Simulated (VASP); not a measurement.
# Ir (P6_3/mmc) in VASP: a series of runs

The runs below take Ir through single point, with PBE.

Program: VASP 6.6.1. These are calculated values, not measurements. Logs are shortened: lines on timing, memory, paths and dates and some standing lists are left out, and cuts for length are marked.

### 1 The cell of the first run

Symmetry: P6_3/mmc, No. 194, hexagonal system. Conventional cell: a = 2.734 Å, b = 2.734 Å, c = 4.431 Å, α = 90.00°, β = 90.00°, γ = 120.00°. Ir (site symmetry -6m2) has 12 Ir at 2.72 to 2.73 Å within 3.6 Å.

This isn't the form of Ir at room conditions, which is fcc.

### 2 Single point, PBE

Input file INCAR:

```
PREC = Accurate ; ENCUT = 500
EDIFF = 1E-6 ; ISMEAR = -1
SIGMA = 0.1 ; LREAL = F
LASPH = T ; NELM = 120
ALGO = Normal ; ISIF = 2
LWAVE = F ; LCHARG = T
GGA = PE ; LELF = T
LVHAR = T ; NBANDS = 16
GGA_COMPAT = F
```

Input file KPOINTS:

```
Automatic mesh
0
Gamma
  16 16 9
```

Input file POSCAR:

```
Ir
1.0
    2.7343254305      0.0000000000      0.0000000000
   -1.3671627153      2.3679952850      0.0000000000
    0.0000000000      0.0000000000      4.4309563793
Ir
2
Direct
    0.3333333333      0.6666666667      0.2500000000
    0.6666666667      0.3333333333      0.7500000000
```

Potentials or basis: VASP PAW PBE potentials, release 64 (Ir).

Run with:

```bash
$ cat potpaw_PBE.64/Ir/POTCAR > POTCAR
$ mpirun -np 1 vasp_std > vasp.out
```

OUTCAR:

```text
PREC = Accurate
   ENCUT = 500
   EDIFF = 1E-6
   ISMEAR = -1
   LREAL = F
   LASPH = T
   NELM = 120
   ISIF = 2
   GGA = PE

 ion  position               nearest neighbor table
   1  0.333  0.667  0.250-   2 2.72   2 2.72   2 2.72   2 2.72   2 2.72   2 2.72
   2  0.667  0.333  0.750-   1 2.72   1 2.72   1 2.72   1 2.72   1 2.72   1 2.72

  LATTYP: Found a hexagonal cell.
 ALAT       =     2.7343254305
 C/A-ratio  =     1.6204934240

  Lattice vectors:

 A1 = (   2.7343254305,   0.0000000000,   0.0000000000)
 A2 = (  -1.3671627153,   2.3679952850,   0.0000000000)
 A3 = (   0.0000000000,   0.0000000000,   4.4309563793)

Analysis of symmetry for initial positions (statically):
=====================================================================
 Subroutine PRICEL returns:
 Original cell was already a primitive cell.

 Routine SETGRP: Setting up the symmetry group for a
 hexagonal supercell.

 Subroutine GETGRP returns: Found 24 space group operations
 (whereof 12 operations were pure point group operations)
 out of a pool of 24 trial point group operations.

The static configuration has the point symmetry D_3d.
 The point group associated with its full space group is D_6h.

Analysis of symmetry for dynamics (positions and initial velocities):
=====================================================================
 Subroutine PRICEL returns:
 Original cell was already a primitive cell.

 Routine SETGRP: Setting up the symmetry group for a
 hexagonal supercell.

 Subroutine GETGRP returns: Found 24 space group operations
 (whereof 12 operations were pure point group operations)
 out of a pool of 24 trial point group operations.

The dynamic configuration has the point symmetry D_3d.
 The point group associated with its full space group is D_6h.

 Subroutine INISYM returns: Found 24 space group operations
 (whereof 12 operations are pure point group operations),
 and found     1 'primitive' translations

----------------------------------------------------------------------------------------

                                     Primitive cell

  volume of cell :      28.6899

  direct lattice vectors                    reciprocal lattice vectors
     2.734325431  0.000000000  0.000000000     0.365720916  0.211149069  0.000000000
    -1.367162715  2.367995285  0.000000000     0.000000000  0.422298138  0.000000000
     0.000000000  0.000000000  4.430956379     0.000000000  0.000000000  0.225684912

[... 82 lines left out ...]
   NELM   =    120;   NELMIN=  2; NELMDL= -5     # of ELM steps
   EDIFF  = 0.1E-05   stopping-criterion for ELM
   LREAL  =      F    real-space projection
   EDIFFG = 0.1E-04   stopping-criterion for IOM
   NSW    =      0    number of steps for IOM
   IBRION =     -1    ionic relax: 0-MD 1-quasi-New 2-CG
   NFREE  =      0    steps in history (QN), initial steepest desc. (CG)
   ISIF   =      2    stress and relaxation
   ISYM   =      2    0-nonsym 1-usesym 2-fastsym
   POTIM  = 0.5000    time-step for ionic-motion
   TEBEG  =    0.0;   TEEND  =   0.0 temperature during run
   PSTRESS=    0.0 pullay stress
   NELECT =      18.0000    total number of electrons
   NUPDOWN=      -1.0000    fix difference up-down
   EMIN   =  10.00;   EMAX   =-10.00  energy-range for DOS
   EFERMI =   0.00;   METHOD = LEGACY
   ISMEAR =    -1;   SIGMA  =   0.10  broadening in eV -4-tet -1-fermi 0-gaus
   EFERMI_NEDOS =   21; number of points for ismear=-14 and -15
   IALGO  =     38    algorithm
   IMIX   =      4    mixing-type and parameters
     AMIX     =   0.40;   BMIX     =  1.00
     AMIX_MAG =   1.60;   BMIX_MAG =  1.00
  volume/ion in A,a.u.               =      14.34        96.80
  Fermi-wavevector in a.u.,A,eV,Ry     =   1.401488  2.648429 26.724150  1.964170
  Thomas-Fermi vector in A             =   2.524345
   LORBIT       =      0    0 simple, 1 ext, 2 COOP (PROOUT), +10 PAW based schemes
   GGA     = PE    functional components
   LHFCALC =     F    Hartree Fock is set to
   AEXX    =    0.0000 exact exchange contribution
   IVDW    =     0    specifies the selected vdW correction
   LEPSILON=     F    determine dielectric tensor
   LRPA    =     F    only Hartree local field effects (RPA)
 non-spin polarized calculation
  energy-cutoff  :      500.00
  volume of cell :       28.69
 maximum number of plane-waves:       753
 NGX is ok and might be reduce to    20

 number of electron      18.0000001 magnetization

 Free energy of the ion-electron system (eV)
  ---------------------------------------------------
  ext. energy  EPLUGINS =         0.00000000
  ---------------------------------------------------
  free energy    TOTEN  =       -17.57807387 eV

  energy without entropy =      -17.49666185  energy(sigma->0) =      -17.53736786

 E-fermi :  10.2936     XC(G=0): -13.9049

 val. band max:       10.2815508338   @ k =   0.5000   0.0000   0.2222
 cond. band min:      10.2961564645   @ k =   0.3750   0.0625   0.1111
 fundamental gap:      0.0146056307
 Fermi energy:        10.2936087381

 k-point     1 :       0.0000    0.0000    0.0000
  band No.  band energies     occupation
      1      -0.8039      2.00000
      2       2.2374      2.00000
      3       6.4200      2.00000
      4       6.5127      2.00000
      5       6.5127      2.00000
      6       7.1602      2.00000
[... 433 lines left out ...]
      3       4.1414      2.00000
      4       4.8886      2.00000
      5       5.9806      2.00000
      6       6.8940      2.00000
[... 8 lines left out ...]
     15      20.4184      0.00000
     16      25.6013      0.00000

 [... further k-points ...]

------------------------ aborting loop because EDIFF is reached ----------------------------------------

  FORCE on cell =-STRESS in cart. coord.  units (eV):
  Direction    XX          YY          ZZ          XY          YZ          ZX
  --------------------------------------------------------------------------------------
  -------------------------------------------------------------------------------------
  Total        1.1299152      1.1299152      1.1383731     -0.0000000      0.0000000      0.0000000
  in kB       63.0997918     63.0997918     63.5721231     -0.0000000      0.0000000      0.0000000
  external PRESSURE =      63.2572356 kB  Pullay stress =       0.0000000 kB

 VOLUME and BASIS-vectors are now :
 -----------------------------------------------------------------------------
  energy-cutoff  :      500.00
  volume of cell :       28.69
      direct lattice vectors                 reciprocal lattice vectors
     2.734325431  0.000000000  0.000000000     0.365720916  0.211149069  0.000000000
    -1.367162715  2.367995285  0.000000000     0.000000000  0.422298138  0.000000000
     0.000000000  0.000000000  4.430956379     0.000000000  0.000000000  0.225684912

 POSITION                                       TOTAL-FORCE (eV/Angst)
 -----------------------------------------------------------------------------------
     -0.00000      1.57866      1.10774        -0.000000     -0.000000      0.000000
      1.36716      0.78933      3.32322         0.000000      0.000000      0.000000
 -----------------------------------------------------------------------------------
    total drift:                               -0.000000      0.000000     -0.000000

  FREE ENERGIE OF THE ION-ELECTRON SYSTEM (eV)
  ---------------------------------------------------
  free  energy   TOTEN  =       -17.5780738656 eV

  energy  without entropy=      -17.4966618520  energy(sigma->0) =      -17.53736786
```

OSZICAR:

```text
N       E                     dE             d eps       ncg     rms          rms(c)
DAV:   1     0.139698440010E+03    0.13970E+03   -0.82521E+03  4800   0.110E+03
DAV:   2    -0.150247592954E+02   -0.15472E+03   -0.13953E+03  4800   0.306E+02
DAV:   3    -0.186260393342E+02   -0.36013E+01   -0.35506E+01  6672   0.550E+01
DAV:   4    -0.186657094701E+02   -0.39670E-01   -0.39659E-01  5440   0.492E+00
DAV:   5    -0.186668178303E+02   -0.11084E-02   -0.11083E-02  6824   0.854E-01    0.213E+01
DAV:   6    -0.177605209477E+02    0.90630E+00   -0.11219E+00  6024   0.138E+01    0.889E+00
DAV:   7    -0.175899865754E+02    0.17053E+00   -0.36843E-01  6456   0.745E+00    0.210E+00
DAV:   8    -0.175817203573E+02    0.82662E-02   -0.59628E-03  5448   0.714E-01    0.103E+00
DAV:   9    -0.175780608813E+02    0.36595E-02   -0.44103E-03  6368   0.836E-01    0.168E-02
DAV:  10    -0.175780688615E+02   -0.79802E-05   -0.28039E-05  6960   0.450E-02    0.135E-02
DAV:  11    -0.175780737760E+02   -0.49145E-05   -0.23301E-06  6192   0.127E-02    0.148E-03
DAV:  12    -0.175780738656E+02   -0.89599E-07   -0.83324E-08  3904   0.251E-03
   1 F= -.17578074E+02 E0= -.17537368E+02  d E =-.814120E-01
```

stdout:

```text
POSCAR found type information on POSCAR Ir
 POSCAR found :  1 types and       2 ions
 scaLAPACK will be used
 LDA part: xc-table for (Slater+PW92), standard interpolation
 POSCAR, INCAR and KPOINTS ok, starting setup
 FFT: planning ... GRIDC
 FFT: planning ... GRID_SOFT
 FFT: planning ... GRID
 WAVECAR not read
 entering main loop
```

Run time: 32 s. Hardware: 1 thread of Intel Xeon 8481C, shared host; peak memory 0.18 GiB.

What came out:

| Item | Value |
| --- | --- |
| Free energy | -17.5781 eV |
| Pressure | 6.3 GPa |
| Band gap on the k mesh | zero (bands 9 and 10 overlap by 3.21 eV) |

Levels at points of the mesh, in eV from the Fermi level:
```
           k point  band 5  band 6  band 7  band 8  band 9  band 10  band 11  band 12  band 13  band 14
(0.00, 0.00, 0.00)   -3.78   -3.13   -3.13   -2.35   -2.35    -0.79     0.26     0.26     6.96    14.25
(0.50, 0.00, 0.00)   -3.51   -3.41   -2.94    0.69    0.95     1.10     2.90     4.35     8.18    10.21
```

Caveat: the cell stands under pressure; spin-orbit coupling is left out, which moves the levels of the heavy elements.

### 3 Single point, PBE

Input file INCAR:

```
PREC     = Accurate       # precision mode
ENCUT    = 500            # plane-wave cutoff, eV
EDIFF    = 1E-6           # SCF threshold, eV
ISMEAR   = -1             # smearing method
SIGMA    = 0.1            # smearing width, eV
LREAL    = False          # projectors in reciprocal space
LASPH    = True           # aspherical terms in the spheres
NELM     = 120            # most SCF steps
ALGO     = Normal         # electronic algorithm
ISIF     = 2              # what is computed and relaxed
LWAVE    = False          # write WAVECAR
LCHARG   = False          # write CHGCAR
GGA      = PE             # functional
NBANDS   = 16             # bands
GGA_COMPAT= False
```

KPOINTS is that of step 2.

Input file POSCAR:

```
Ir
1.0
    2.7341456080      0.0000000000      0.0000000000
   -1.3670728040      2.3678395542      0.0000000000
    0.0000000000      0.0000000000      4.4306292201
Ir
2
Direct
    0.3333333333      0.6666666667      0.2500000000
    0.6666666667      0.3333333333      0.7500000000
```

Potentials or basis: VASP PAW PBE potentials, release 64 (Ir).

Run with:

```bash
$ cat potpaw_PBE.64/Ir/POTCAR > POTCAR
$ mpirun -np 1 vasp_std > vasp.out
```

Wall time 39 s (1 thread of Intel Xeon (Emerald Rapids), shared host); peak memory 0.18 GiB.

The run converged. Its results:

```yaml
Free_energy: -17.5778 eV
Pressure: 6.4 GPa
Band_gap_on_the_k_mesh: zero (bands 9 and 10 overlap by 3.21 eV)
```

Levels at points of the mesh, in eV from the Fermi level:
```csv
k point,band 7,band 8,band 9,band 10,band 11,band 12
"(0.00, 0.00, 0.00)",-3.13,-2.35,-2.35,-0.79,0.26,0.26
"(0.50, 0.00, 0.00)",-2.94,0.69,0.95,1.10,2.90,4.35
```

Caveat: the cell stands under pressure; spin-orbit coupling is left out, which moves the levels of the heavy elements.
